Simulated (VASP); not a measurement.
# HoO3 (P4/mmm) in VASP: notebook, part 2 of 2

VASP 6.6.1. The steps go on from the part before.

### 4 Single point, PBE

INCAR reads:

```
  PREC = Accurate
  ENCUT = 600
  EDIFF = 1E-6
  ISMEAR = 0
  SIGMA = 0.1
  LREAL = F
  LASPH = T
  NELM = 200
  ALGO = Normal
  ISIF = 2
  LWAVE = F
  LCHARG = F
  GGA = PE
  NBANDS = 22
  GGA_COMPAT = F
  LMAXMIX = 6
```

KPOINTS reads:

```
Automatic mesh
0
Gamma
  6 6 4
```

POSCAR reads:

```
HoO3
1.0
    3.4096256922      0.0000000000      0.0000000000
    0.0000000000      3.4096256922      0.0000000000
    0.0000000000      0.0000000000      4.2230392838
Ho O
1 3
Direct
    0.0000000000      0.0000000000      0.5000000000
    0.5000000000      0.5000000000      0.0000000000
    0.0000000000      0.0000000000      0.0000000000
    0.5000000000      0.5000000000      0.5000000000
```

Potentials or basis: VASP PAW PBE potentials, release 64 (Ho_3, O), 4f in core.

The run is started by

```
$ cat potpaw_PBE.64/Ho_3/POTCAR potpaw_PBE.64/O/POTCAR > POTCAR
$ mpirun -np 1 vasp_std > vasp.out
```

OUTCAR:

```text
PREC = Accurate
   ENCUT = 600
   EDIFF = 1E-6
   ISMEAR = 0
   LREAL = F
   LASPH = T
   NELM = 200
   ISIF = 2
   GGA = PE

 ion  position               nearest neighbor table
   1  0.000  0.000  0.500-   3 2.11   3 2.11   4 2.41   4 2.41   4 2.41   4 2.41
   2  0.500  0.500  0.000-
   3  0.000  0.000  0.000-   1 2.11   1 2.11
   4  0.500  0.500  0.500-   1 2.41   1 2.41   1 2.41   1 2.41

  LATTYP: Found a simple tetragonal cell.
 ALAT       =     3.4096256922
 C/A-ratio  =     1.2385638968

  Lattice vectors:

 A1 = (   3.4096256922,   0.0000000000,   0.0000000000)
 A2 = (   0.0000000000,   3.4096256922,   0.0000000000)
 A3 = (   0.0000000000,   0.0000000000,   4.2230392838)

Analysis of symmetry for initial positions (statically):
=====================================================================
 Subroutine PRICEL returns:
 Original cell was already a primitive cell.

 Routine SETGRP: Setting up the symmetry group for a
 simple tetragonal supercell.

 Subroutine GETGRP returns: Found 16 space group operations
 (whereof 16 operations were pure point group operations)
 out of a pool of 16 trial point group operations.

The static configuration has the point symmetry D_4h.

Analysis of symmetry for dynamics (positions and initial velocities):
=====================================================================
 Subroutine PRICEL returns:
 Original cell was already a primitive cell.

 Routine SETGRP: Setting up the symmetry group for a
 simple tetragonal supercell.

 Subroutine GETGRP returns: Found 16 space group operations
 (whereof 16 operations were pure point group operations)
 out of a pool of 16 trial point group operations.

The dynamic configuration has the point symmetry D_4h.

[... 116 lines left out ...]
   EFERMI =   0.00;   METHOD = LEGACY
   ISMEAR =     0;   SIGMA  =   0.10  broadening in eV -4-tet -1-fermi 0-gaus
   EFERMI_NEDOS =   21; number of points for ismear=-14 and -15
   IALGO  =     38    algorithm
   IMIX   =      4    mixing-type and parameters
     AMIX     =   0.40;   BMIX     =  1.00
     AMIX_MAG =   1.60;   BMIX_MAG =  1.00
  volume/ion in A,a.u.               =      12.27        82.83
  Fermi-wavevector in a.u.,A,eV,Ry     =   1.341271  2.534635 24.476993  1.799008
  Thomas-Fermi vector in A             =   2.469518
   LORBIT       =      0    0 simple, 1 ext, 2 COOP (PROOUT), +10 PAW based schemes
   GGA     = PE    functional components
   LHFCALC =     F    Hartree Fock is set to
   AEXX    =    0.0000 exact exchange contribution
   IVDW    =     0    specifies the selected vdW correction
   LEPSILON=     F    determine dielectric tensor
   LRPA    =     F    only Hartree local field effects (RPA)
 non-spin polarized calculation
 Gauss-broadening in eV      SIGMA  =   0.10
  energy-cutoff  :      600.00
  volume of cell :       49.10
 maximum number of plane-waves:      1664
 NGX is ok and might be reduce to    28
   NGX = 13   NGY = 13   NGZ = 17

 number of electron      26.9999990 magnetization

 Free energy of the ion-electron system (eV)
  ---------------------------------------------------
  ext. energy  EPLUGINS =         0.00000000
  ---------------------------------------------------
  free energy    TOTEN  =       -24.37036860 eV

  energy without entropy =      -24.35709253  energy(sigma->0) =      -24.36373057

 E-fermi :   2.6755     XC(G=0): -10.9158

 val. band max:        2.6497595340   @ k =   0.3333   0.1667   0.5000
 cond. band min:       2.7288731033   @ k =   0.3333   0.1667   0.2500
 fundamental gap:      0.0791135693
 Fermi energy:         2.6754917044

 k-point     1 :       0.0000    0.0000    0.0000
  band No.  band energies     occupation
      1     -20.2542      2.00000
      2     -20.2283      2.00000
      3     -20.2283      2.00000
      4     -16.5874      2.00000
      5     -14.7741      2.00000
      6     -12.8484      2.00000
[... 589 lines left out ...]
     21      13.3824      0.00000
     22      13.7988      0.00000

 [... further k-points ...]

------------------------ aborting loop because EDIFF is reached ----------------------------------------

  FORCE on cell =-STRESS in cart. coord.  units (eV):
  Direction    XX          YY          ZZ          XY          YZ          ZX
  --------------------------------------------------------------------------------------
  -------------------------------------------------------------------------------------
  Total       -0.0290807     -0.0290807      0.7474582      0.0000000      0.0000000      0.0000000
  in kB       -0.9490235     -0.9490235     24.3926480      0.0000000      0.0000000      0.0000000
  external PRESSURE =       7.4982003 kB  Pullay stress =       0.0000000 kB

 VOLUME and BASIS-vectors are now :
 -----------------------------------------------------------------------------
  energy-cutoff  :      600.00
  volume of cell :       49.10
      direct lattice vectors                 reciprocal lattice vectors
     3.409625692  0.000000000  0.000000000     0.293287325  0.000000000  0.000000000
     0.000000000  3.409625692  0.000000000     0.000000000  0.293287325  0.000000000
     0.000000000  0.000000000  4.223039284     0.000000000  0.000000000  0.236796282

 POSITION                                       TOTAL-FORCE (eV/Angst)
 -----------------------------------------------------------------------------------
      0.00000      0.00000      2.11152         0.000000      0.000000      0.000000
      1.70481      1.70481      0.00000         0.000000      0.000000      0.000000
      0.00000      0.00000      0.00000         0.000000      0.000000      0.000000
      1.70481      1.70481      2.11152         0.000000      0.000000      0.000000
 -----------------------------------------------------------------------------------
    total drift:                                0.000000      0.000000      0.000000

  FREE ENERGIE OF THE ION-ELECTRON SYSTEM (eV)
  ---------------------------------------------------
  free  energy   TOTEN  =       -24.3703686039 eV

  energy  without entropy=      -24.3570925304  energy(sigma->0) =      -24.36373057
```

OSZICAR:

```text
N       E                     dE             d eps       ncg     rms          rms(c)
DAV:   1     0.209684132239E+03    0.20968E+03   -0.13516E+04  1480   0.135E+03
DAV:   2    -0.100864179927E+02   -0.21977E+03   -0.20642E+03  2112   0.390E+02
DAV:   3    -0.265569984480E+02   -0.16471E+02   -0.15982E+02  2070   0.102E+02
DAV:   4    -0.267696895035E+02   -0.21269E+00   -0.21108E+00  1752   0.986E+00
DAV:   5    -0.267745570504E+02   -0.48675E-02   -0.48596E-02  1808   0.122E+00    0.314E+01
DAV:   6    -0.259619446046E+02    0.81261E+00   -0.28854E+01  1980   0.294E+01    0.251E+01
DAV:   7    -0.247093318330E+02    0.12526E+01   -0.17215E+01  2014   0.175E+01    0.190E+01
DAV:   8    -0.244379556398E+02    0.27138E+00   -0.19712E+00  1948   0.962E+00    0.618E+00
DAV:   9    -0.243917658078E+02    0.46190E-01   -0.47384E-01  1914   0.521E+00    0.115E+00
DAV:  10    -0.243704624856E+02    0.21303E-01   -0.69370E-02  1952   0.197E+00    0.358E-01
DAV:  11    -0.243705032965E+02   -0.40811E-04   -0.87823E-03  1588   0.652E-01    0.186E-01
DAV:  12    -0.243703567463E+02    0.14655E-03   -0.97338E-04  1888   0.256E-01    0.456E-02
DAV:  13    -0.243703729469E+02   -0.16201E-04   -0.31612E-04  1658   0.972E-02    0.338E-02
DAV:  14    -0.243703698182E+02    0.31287E-05   -0.29215E-05  2010   0.352E-02    0.168E-02
DAV:  15    -0.243703687069E+02    0.11113E-05   -0.12711E-05  2056   0.209E-02    0.459E-03
DAV:  16    -0.243703686039E+02    0.10303E-06   -0.56876E-07   816   0.554E-03
   1 F= -.24370369E+02 E0= -.24363731E+02  d E =-.132761E-01
```

Wall time 22 s (1 thread of Intel Xeon 6975P-C (Granite Rapids), shared host); peak memory 0.19 GiB.

Results:

| Property | Result |
| --- | --- |
| Free energy | -24.3704 eV |
| Pressure | 0.7 GPa |
| Band gap on the k mesh | zero (an odd number of electrons rules out a gap without spin polarisation) |

Caveat: the k points lie up to 0.37 Å⁻¹ apart, too coarse for converged energies and pressures of a metal; spin-orbit coupling is left out, which moves the levels of the heavy elements; the 4f electrons are frozen in the core, so they carry no moment and show no levels; an odd number of electrons without spin polarisation forces a metal; a magnetic or distorted state may lie lower; the run has no spin polarisation. With open d or f shells a metallic result of PBE can be an artefact of self-interaction; +U or a hybrid may open a gap.

### 5 Relaxation of cell and atoms, PBE

This run uses another cell than the first one, of 14.09 Å³/atom.

INCAR reads:

```
PREC     = Accurate       # precision mode
ENCUT    = 600            # plane-wave cutoff, eV
EDIFF    = 1E-7           # SCF threshold, eV
ISMEAR   = 0              # smearing method
SIGMA    = 0.1            # smearing width, eV
LREAL    = F              # projectors in reciprocal space
LASPH    = T              # aspherical terms in the spheres
NELM     = 200            # most SCF steps
ALGO     = Normal         # electronic algorithm
ISIF     = 3              # what is computed and relaxed
LWAVE    = F              # write WAVECAR
LCHARG   = F              # write CHGCAR
GGA      = PE             # functional
IBRION   = 2              # ionic algorithm
NSW      = 90             # ionic steps
EDIFFG   = -0.04          # ionic threshold
GGA_COMPAT= F            
NELMIN   = 4            
LMAXMIX  = 6              # l up to which the mixer works
```

KPOINTS reads:

```
regular mesh
0
Gamma
  4 4 4
```

POSCAR reads:

```
HoO3
1.0
    3.7452276600      0.0000000000      0.0000000000
    0.0000000000      3.7452276600      0.0000000000
    0.0000000000      0.0000000000      4.0175535200
Ho O
1 3
Direct
    0.0000000000      0.0000000000      0.5000000000
    0.5000000000      0.5000000000      0.0000000000
    0.0000000000      0.0000000000      0.0000000000
    0.5000000000      0.5000000000      0.5000000000
```

The run is started by

```
$ cat potpaw_PBE.64/Ho_3/POTCAR potpaw_PBE.64/O/POTCAR > POTCAR
$ mpirun -np 1 vasp_std > vasp.out
```

Wall time 88 s (1 thread of Intel Xeon 6975P-C (Granite Rapids), shared host); peak memory 0.19 GiB.

The run converged. Its results:

```
Free energy                           : -24.3498 eV
Relaxed volume                        : 12.28 Å³/atom
Relaxed cell                          : a = 3.399 Å, b = 3.399 Å, c = 4.250 Å, α = 90.00°, β = 90.00°, γ = 90.00°
Space group after relaxing (to 0.1 Å) : P4/mmm (No. 123)
Energy gained by relaxing             : 181.2 meV/atom
Ionic steps                           : 9
Pressure after relaxing               : 0.3 GPa
Band gap on the k mesh                : zero (an odd number of electrons rules out a gap without spin polarisation)
```

Stress tensor (GPa, compression positive):
```
 0.41  0.00  0.00
 0.00  0.41  0.00
 0.00  0.00 -0.04
```

The path:
```
step  energy change (eV)  largest force (eV/Å)  pressure (GPa)  volume (Å³)
   1              0.0000                0.0000           -2.19        56.35
   2             -0.5452                0.0000          -10.33        54.49
   3             -0.5450                0.0000          -10.49        54.50
   4             -0.6889                0.0000            5.71        47.05
   5             -0.7218                0.0000           -0.37        49.11
   6             -0.7218                0.0000           -0.10        49.01
   7             -0.7232                0.0000            0.02        49.05
   8             -0.7243                0.0000            0.57        49.16
   9             -0.7247                0.0000            0.26        49.11
```

Final structure:
```
Ho O
1.0
     3.39931    0.00000    0.00000
     0.00000    3.39931    0.00000
     0.00000    0.00000    4.24959
Ho O
1 3
Direct
  0.00000 0.00000 0.50000
  0.50000 0.50000 0.00000
  0.00000 0.00000 0.00000
  0.50000 0.50000 0.50000
```

Levels at points of the mesh, in eV from the Fermi level:
```
           k point  band 10  band 11  band 12  band 13  band 14  band 15  band 16  band 17
(0.00, 0.00, 0.00)    -2.37    -2.37    -1.07     0.40     0.40     1.02     1.27     3.87
(0.50, 0.00, 0.00)    -1.82    -1.56    -1.36    -1.28    -1.11     1.20     4.64     4.99
(0.50, 0.50, 0.00)    -2.86    -2.86    -1.02     0.83     0.83     1.25     3.21     3.21
(0.00, 0.00, 0.50)    -3.12    -3.12    -2.64    -1.64     0.18     0.18     1.17     4.29
(0.50, 0.00, 0.50)    -3.29    -2.05    -1.96    -1.90    -1.88    -1.62     5.01     6.36
(0.50, 0.50, 0.50)    -3.43    -3.43    -2.50    -1.84     0.63     0.63     5.64     5.64
```

Caveat: the k points lie up to 0.46 Å⁻¹ apart in the final cell, too coarse for converged energies and pressures of a metal; spin-orbit coupling is left out, which moves the levels of the heavy elements; the 4f electrons are frozen in the core, so they carry no moment and show no levels; an odd number of electrons without spin polarisation forces a metal; a magnetic or distorted state may lie lower; the run has no spin polarisation.

### 6 Overview

```csv
task,cell,k mesh,gap on the mesh (eV),pressure (GPa)
single point,"a = 3.410, b = 3.410, c = 4.223 Å, 4 atoms",4 × 4 × 4,none,0.9
single point,"a = 3.745, b = 3.745, c = 4.018 Å, 4 atoms",4 × 4 × 4,none,-2.2
single point,"a = 3.410, b = 3.410, c = 4.223 Å, 4 atoms",6 × 6 × 4,none,0.7
relaxation of cell and atoms,"relaxed from a = 3.745, b = 3.745, c = 4.018 Å, 4 atoms",4 × 4 × 4,none,0.3
```

Alike in all rows: level PBE; potentials or basis VASP PAW PBE potentials, release 64 (Ho_3, O), 4f in core; no spin polarisation; cutoff (eV) 600; smearing gaussian 0.1 eV.

Caveats: all runs use coarse meshes; spin-orbit coupling is left out, which moves the levels of the heavy elements; the 4f electrons are frozen in the core, so they carry no moment and show no levels; an odd number of electrons without spin polarisation forces a metal; a magnetic or distorted state may lie lower; the run has no spin polarisation.

Absolute energies hang on the potentials; compare differences alone.
